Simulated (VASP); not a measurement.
# TiO (F-43m) in VASP: settings compared

TiO is run at these levels: PBEsol-based screened hybrid with 25 % exact exchange, r2SCAN0, r2SCANh; tasks: single point.

Everything below comes from runs of VASP 6.6.1. Logs are shortened: lines on timing, memory, paths and dates and some standing lists are left out, and cuts for length are marked.

### 1 The cell of the first run

Symmetry: F-43m, No. 216, cubic system. The conventional cell has a = 4.939 Å, b = 4.939 Å, c = 4.939 Å, α = 90.00°, β = 90.00°, γ = 90.00°. Ti (site symmetry -43m) has 4 O at 2.14 Å within 2.8 Å. O (site symmetry -43m) has 4 Ti at 2.14 Å within 2.8 Å.

### 2 Single point, PBEsol-based screened hybrid with 25 % exact exchange

The input, POSCAR:

```
TiO
1.0
    0.0000000000      2.4692916300      2.4692916300
    2.4692916300      0.0000000000      2.4692916300
    2.4692916300      2.4692916300      0.0000000000
Ti O
1 1
Direct
    0.0000000000      0.0000000000      0.0000000000
    0.2500000000      0.2500000000      0.2500000000
```

The input, INCAR.step1:

```
SYSTEM = TiO
PREC = Accurate ; ENCUT = 520
EDIFF = 1E-5 ; ISMEAR = -1
SIGMA = 0.05 ; LREAL = .FALSE.
LASPH = .TRUE. ; NELM = 120
ALGO = Normal ; ISIF = 2
LWAVE = .TRUE. ; LCHARG = .FALSE.
NBANDS = 16 ; GGA = PE
GGA_COMPAT = .FALSE.
```

The input, INCAR.step2:

```
SYSTEM = TiO
PREC = Accurate ; ENCUT = 520
EDIFF = 1E-6 ; ISMEAR = -1
SIGMA = 0.05 ; LREAL = .FALSE.
LASPH = .TRUE. ; NELM = 120
ALGO = Normal ; ISIF = 2
LWAVE = .FALSE. ; LCHARG = .FALSE.
GGA = PS ; LHFCALC = .TRUE.
AEXX = 0.25 ; HFSCREEN = 0.207
PRECFOCK = Normal ; NBANDS = 16
ISTART = 1 ; GGA_COMPAT = .FALSE.
```

The input, KPOINTS:

```
regular mesh
0
G
  5 5 5
  0 0 0
```

Potentials or basis: VASP PAW PBE potentials, release 64 (Ti_sv, O).

Run with:

```sh
> cat potpaw_PBE.64/Ti_sv/POTCAR potpaw_PBE.64/O/POTCAR > POTCAR
> cp INCAR.step1 INCAR
> mpirun -np 1 vasp_std > vasp.out
> cp INCAR.step2 INCAR
> mpirun -np 1 vasp_std > vasp.out
```

OUTCAR:

```text
SYSTEM = TiO
   PREC = Accurate
   ENCUT = 520
   EDIFF = 1E-6
   ISMEAR = -1
   LREAL = .FALSE.
   LASPH = .TRUE.
   NELM = 120
   ISIF = 2
   GGA = PS
   LHFCALC = .TRUE.
   AEXX = 0.25
   HFSCREEN = 0.207
   PRECFOCK = Normal
   ISTART = 1

 ion  position               nearest neighbor table
   1  0.000  0.000  0.000-   2 2.14   2 2.14   2 2.14   2 2.14
   2  0.250  0.250  0.250-   1 2.14   1 2.14   1 2.14   1 2.14

  LATTYP: Found a face centered cubic cell.
 ALAT       =     4.9385832600

  Lattice vectors:

 A1 = (   0.0000000000,   2.4692916300,   2.4692916300)
 A2 = (   2.4692916300,   0.0000000000,   2.4692916300)
 A3 = (   2.4692916300,   2.4692916300,   0.0000000000)

Analysis of symmetry for initial positions (statically):
=====================================================================
 Subroutine PRICEL returns:
 Original cell was already a primitive cell.

 Routine SETGRP: Setting up the symmetry group for a
 face centered cubic supercell.

 Subroutine GETGRP returns: Found 24 space group operations
 (whereof 24 operations were pure point group operations)
 out of a pool of 48 trial point group operations.

The static configuration has the point symmetry T_d .

Analysis of symmetry for dynamics (positions and initial velocities):
=====================================================================
 Subroutine PRICEL returns:
 Original cell was already a primitive cell.

 Routine SETGRP: Setting up the symmetry group for a
 face centered cubic supercell.

 Subroutine GETGRP returns: Found 24 space group operations
 (whereof 24 operations were pure point group operations)
 out of a pool of 48 trial point group operations.

The dynamic configuration has the point symmetry T_d .

 Subroutine INISYM returns: Found 24 space group operations
 (whereof 24 operations are pure point group operations),
 and found     1 'primitive' translations

----------------------------------------------------------------------------------------

                                     Primitive cell

  volume of cell :      30.1125

  direct lattice vectors                    reciprocal lattice vectors
     0.000000000  2.469291630  2.469291630    -0.202487221  0.202487221  0.202487221
     2.469291630  0.000000000  2.469291630     0.202487221 -0.202487221  0.202487221
     2.469291630  2.469291630  0.000000000     0.202487221  0.202487221 -0.202487221

  length of vectors
     3.492105713  3.492105713  3.492105713     0.350718155  0.350718155  0.350718155

  position of ions in fractional coordinates (direct lattice)
     0.000000000  0.000000000  0.000000000
     0.250000000  0.250000000  0.250000000

  ion indices of the primitive-cell ions
   primitive index   ion index
                 1           1
                 2           2

----------------------------------------------------------------------------------------

 KPOINTS: regular mesh

Automatic generation of k-mesh.
 Grid dimensions read from file:
 generate k-points for:    5    5    5

 Generating k-lattice:

  Cartesian coordinates                     Fractional coordinates (reciprocal lattice)
    -0.040497444  0.040497444  0.040497444     0.200000000  0.000000000  0.000000000
     0.040497444 -0.040497444  0.040497444     0.000000000  0.200000000  0.000000000
     0.040497444  0.040497444 -0.040497444     0.000000000  0.000000000  0.200000000

  Length of vectors
     0.070143631  0.070143631  0.070143631

  Shift w.r.t. Gamma in fractional coordinates (k-lattice)
     0.000000000  0.000000000  0.000000000

 Subroutine IBZKPT returns following result:
 ===========================================

 Found     10 irreducible k-points:

 Following reciprocal coordinates:
            Coordinates               Weight
  0.000000  0.000000  0.000000      1.000000
  0.200000  0.000000  0.000000      8.000000
  0.400000  0.000000  0.000000      8.000000
  0.200000  0.200000  0.000000      6.000000
  0.400000  0.200000  0.000000     24.000000
 -0.400000  0.200000  0.000000     24.000000
 -0.200000  0.200000  0.000000     12.000000
  0.400000  0.400000  0.000000      6.000000
 -0.400000  0.400000  0.000000     12.000000
 -0.400000  0.400000  0.200000     24.000000
   k-points           NKPTS =     10   k-points in BZ     NKDIM =    125   number of bands    NBANDS=     16
   number of dos      NEDOS =    301   number of ions     NIONS =      2
   total plane-waves  NPLWV =  21952
   dimension x,y,z NGX =    28 NGY =   28 NGZ =   28
   dimension x,y,z NGXF=    56 NGYF=   56 NGZF=   56
   ions per type =               1   1
   NGX,Y,Z   is equivalent  to a cutoff of  13.33, 13.33, 13.33 a.u.
   NGXF,Y,Z  is equivalent  to a cutoff of  26.66, 26.66, 26.66 a.u.
 SYSTEM =  TiO
   PREC   = accura    normal or accurate (medium, high low for compatibility)
   ISTART =      1    job   : 0-new  1-cont  2-samecut
   ICHARG =      0    charge: 1-file 2-atom 10-const
   ISPIN  =      1    spin polarized calculation?
   LNONCOLLINEAR =      F non collinear calculations
   LSORBIT =      F    spin-orbit coupling
   LASPH  =      T    aspherical Exc in radial PAW
   ENCUT  =  520.0 eV  38.22 Ry    6.18 a.u.   6.49  6.49  6.49*2*pi/ulx,y,z
   NELM   =    120;   NELMIN=  2; NELMDL=  0     # of ELM steps
   EDIFF  = 0.1E-05   stopping-criterion for ELM
   LREAL  =      F    real-space projection
   EDIFFG = 0.1E-04   stopping-criterion for IOM
   NSW    =      0    number of steps for IOM
   IBRION =     -1    ionic relax: 0-MD 1-quasi-New 2-CG
   NFREE  =      0    steps in history (QN), initial steepest desc. (CG)
   ISIF   =      2    stress and relaxation
   ISYM   =      3    0-nonsym 1-usesym 2-fastsym
   POTIM  = 0.5000    time-step for ionic-motion
   TEBEG  =    0.0;   TEEND  =   0.0 temperature during run
   PSTRESS=    0.0 pullay stress
   NELECT =      18.0000    total number of electrons
   NUPDOWN=      -1.0000    fix difference up-down
   EMIN   =  10.00;   EMAX   =-10.00  energy-range for DOS
   EFERMI =   0.00;   METHOD = LEGACY
   ISMEAR =    -1;   SIGMA  =   0.05  broadening in eV -4-tet -1-fermi 0-gaus
   EFERMI_NEDOS =   21; number of points for ismear=-14 and -15
   IALGO  =     38    algorithm
   IMIX   =      1    mixing-type and parameters
     AMIX     =   0.40;   BMIX     =  1.00
     AMIX_MAG =   1.60;   BMIX_MAG =  1.00
  volume/ion in A,a.u.               =      15.06       101.60
  Fermi-wavevector in a.u.,A,eV,Ry     =   1.379060  2.606046 25.875663  1.901808
  Thomas-Fermi vector in A             =   2.504065
   LORBIT       =      0    0 simple, 1 ext, 2 COOP (PROOUT), +10 PAW based schemes
   GGA     = PS    functional components
   LHFCALC =     T    Hartree Fock is set to
   PRECFOCK=normal    Normal, Fast or Accurate (Low or Medium for compatibility)
   ENCUT4O =  -1.0   cutoff for four orbital integrals eV
   NKREDX  =     1    reduce k-point grid by
   NKREDY  =     1    reduce k-point grid by
   NKREDZ  =     1    reduce k-point grid by
   AEXX    =    0.2500 exact exchange contribution
   HFSCREEN=    0.2070 screening length (either q_TF or 0.3 A-1)
   HFSCREENC=   0.2070 screening length for correlation (either q_TF or 0.3 A-1)
   ENCUTFOCK=  -1.0 apply spherical cutoff to Coloumb kernel
   IVDW    =     0    specifies the selected vdW correction
   LEPSILON=     F    determine dielectric tensor
   LRPA    =     F    only Hartree local field effects (RPA)
 non-spin polarized calculation
  energy-cutoff  :      520.00
  volume of cell :       30.11
 maximum number of plane-waves:       869
 NGX is ok and might be reduce to    28
  NGX = 20; NGY = 20; NGZ = 20

 number of electron      18.0000007 magnetization

 Free energy of the ion-electron system (eV)
  ---------------------------------------------------
  ext. energy  EPLUGINS =         0.00000000
  ---------------------------------------------------
  free energy    TOTEN  =       -20.81723758 eV

  energy without entropy =      -20.79738350  energy(sigma->0) =      -20.80731054

 E-fermi :   6.6406     XC(G=0):  -8.7590

 val. band max:        6.4004124347   @ k =   0.4000   0.0000   0.0000
 cond. band min:       6.6542168794   @ k =  -0.2000   0.2000   0.0000
 fundamental gap:      0.2538044447
 Fermi energy:         6.6405796294

 k-point     1 :       0.0000    0.0000    0.0000
  band No.  band energies     occupation
      1     -56.9344      2.00000
      2     -31.5212      2.00000
      3     -31.5212      2.00000
      4     -31.5212      2.00000
      5     -16.2644      2.00000
      6      -0.8184      2.00000
[... 8 lines left out ...]
     15      19.4659      0.00000
     16      19.4659      0.00000

 k-point     2 :       0.2000    0.0000    0.0000
  band No.  band energies     occupation
      1     -56.9287      2.00000
      2     -31.5829      2.00000
      3     -31.5277      2.00000
      4     -31.5277      2.00000
      5     -16.1245      2.00000
      6      -1.2579      2.00000
[... 8 lines left out ...]
     15      16.2617      0.00000
     16      19.7400      0.00000

 k-point     3 :       0.4000    0.0000    0.0000
  band No.  band energies     occupation
      1     -56.9195      2.00000
      2     -31.6806      2.00000
      3     -31.5386      2.00000
      4     -31.5386      2.00000
      5     -15.9109      2.00000
      6      -1.4975      2.00000
[... 8 lines left out ...]
     15      13.2428      0.00000
     16      19.5200      0.00000

 k-point     4 :       0.2000    0.2000    0.0000
  band No.  band energies     occupation
      1     -56.9268      2.00000
      2     -31.5845      2.00000
      3     -31.5394      2.00000
      4     -31.5394      2.00000
      5     -16.0793      2.00000
      6      -1.4115      2.00000
[... 8 lines left out ...]
     15      17.9141      0.00000
     16      18.6788      0.00000

 k-point     5 :       0.4000    0.2000    0.0000
  band No.  band energies     occupation
      1     -56.9188      2.00000
      2     -31.6550      2.00000
      3     -31.5609      2.00000
      4     -31.5517      2.00000
      5     -15.8941      2.00000
      6      -1.5094      2.00000
[... 8 lines left out ...]
     15      14.9915      0.00000
     16      18.0778      0.00000

 k-point     6 :      -0.4000    0.2000    0.0000
  band No.  band energies     occupation
      1     -56.9157      2.00000
      2     -31.6754      2.00000
      3     -31.5837      2.00000
      4     -31.5479      2.00000
      5     -15.8269      2.00000
      6      -1.2457      2.00000
[... 8 lines left out ...]
     15      13.1917      0.00000
     16      16.9853      0.00000

 k-point     7 :      -0.2000    0.2000    0.0000
  band No.  band energies     occupation
      1     -56.9218      2.00000
      2     -31.6302      2.00000
      3     -31.5647      2.00000
      4     -31.5330      2.00000
      5     -15.9636      2.00000
      6      -1.3722      2.00000
[... 8 lines left out ...]
     15      15.4110      0.00000
     16      16.7862      0.00000

 k-point     8 :       0.4000    0.4000    0.0000
  band No.  band energies     occupation
      1     -56.9146      2.00000
      2     -31.6848      2.00000
      3     -31.5689      2.00000
      4     -31.5689      2.00000
      5     -15.8006      2.00000
      6      -1.7371      2.00000
[... 8 lines left out ...]
     15      16.0495      0.00000
     16      17.9163      0.00000

 k-point     9 :      -0.4000    0.4000    0.0000
  band No.  band energies     occupation
      1     -56.9127      2.00000
      2     -31.6806      2.00000
      3     -31.5997      2.00000
      4     -31.5665      2.00000
      5     -15.7604      2.00000
      6      -1.4860      2.00000
[... 8 lines left out ...]
     15      14.9668      0.00000
     16      15.8556      0.00000

 k-point    10 :      -0.4000    0.4000    0.2000
  band No.  band energies     occupation
      1     -56.9138      2.00000
      2     -31.6625      2.00000
      3     -31.6040      2.00000
      4     -31.5650      2.00000
      5     -15.7854      2.00000
      6      -1.2794      2.00000
[... 8 lines left out ...]
     15      14.8850      0.00000
     16      16.1131      0.00000

------------------------ aborting loop because EDIFF is reached ----------------------------------------

  FORCE on cell =-STRESS in cart. coord.  units (eV):
  Direction    XX          YY          ZZ          XY          YZ          ZX
  --------------------------------------------------------------------------------------
  -------------------------------------------------------------------------------------
  Total       -5.4870547     -5.4870547     -5.4870547      0.0000000      0.0000000      0.0000000
  in kB     -291.9461318   -291.9461318   -291.9461318      0.0000000      0.0000000      0.0000000
  external PRESSURE =    -291.9461318 kB  Pullay stress =       0.0000000 kB

 VOLUME and BASIS-vectors are now :
 -----------------------------------------------------------------------------
  energy-cutoff  :      520.00
  volume of cell :       30.11
      direct lattice vectors                 reciprocal lattice vectors
     0.000000000  2.469291630  2.469291630    -0.202487221  0.202487221  0.202487221
     2.469291630  0.000000000  2.469291630     0.202487221 -0.202487221  0.202487221
     2.469291630  2.469291630  0.000000000     0.202487221  0.202487221 -0.202487221

 POSITION                                       TOTAL-FORCE (eV/Angst)
 -----------------------------------------------------------------------------------
      0.00000      0.00000      0.00000        -0.000000      0.000000     -0.000000
      1.23465      1.23465      1.23465         0.000000     -0.000000      0.000000
 -----------------------------------------------------------------------------------
    total drift:                               -0.000009     -0.000017     -0.000004

  FREE ENERGIE OF THE ION-ELECTRON SYSTEM (eV)
  ---------------------------------------------------
  free  energy   TOTEN  =       -20.8172375835 eV

  energy  without entropy=      -20.7973835013  energy(sigma->0) =      -20.80731054
```

It took 15 min on 1 thread of Oxide Virtual Turin-like, shared host; peak memory 0.23 GiB.

Results:

```
Free energy            : -20.8172 eV
Pressure               : -29.2 GPa
Band gap on the k mesh : 0.04 eV (least direct gap 0.14 eV)
```

Caveat: the k points lie up to 0.44 Å⁻¹ apart; the smearing spreads over this small gap; the PAW data sets were made with another functional, which shifts forces and pressure a little; an odd mesh through Γ misses points on the zone boundary, where band edges can lie.

(Continued in part 2 of 2.)

The gap in the log of VASP goes by the Fermi energy; the results here count the filled bands.